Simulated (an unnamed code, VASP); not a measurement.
# BaS: VASP beside the unnamed code

```
Ba S
1.0
     3.96564    0.00000    0.00000
     0.00000    3.83376    0.00000
     0.00000    0.00000    3.83376
Ba S
1 1
Direct
  0.00000 0.00000 0.00000
  0.50000 0.50000 0.50000
```

Change from the starting cell: uniaxial_x strain +3.4%.

Alike in both runs: task single point; functional r2SCAN; k mesh 6 × 6 × 6; no spin polarisation.

|  | VASP | unnamed code |
| --- | --- | --- |
| version | VASP 6.6.1 | unnamed code |
| potentials or method | VASP PAW PBE potentials, release 64 (Ba_sv, S) | plane waves, PAW |
| plane-wave cutoff (eV) | 520 | 500 |
| occupations | gaussian, width 0.01 eV | fixed |
| valence electrons in the cell | 16 | 16 |

|  | VASP | unnamed code | unnamed code less VASP |
| --- | --- | --- | --- |
| gap on the k mesh at the Fermi level (eV) | 1.75 | 1.85 | +0.106 |
| pressure (GPa) | -0.7 | -1.5 | -0.81 |
| traceless stress, the component that is largest in VASP (GPa) | -2.54 | -2.52 | +0.025 |

VASP's potentials were made for PBE, not for r2SCAN.

Spin-orbit coupling is off throughout.

Time and hardware:

- unnamed code: 4.1 s of wall time on 4 threads (processor not recorded), started by `dft run input.yaml --threads 4 --pin off --max-ram 3686MiB --backend cpu --events-out ev --progress --plain --runs-dir out`.

Each run was timed once on a shared host, so it is rough. A run may also have computed things that aren't shown. The unnamed code was a development build.
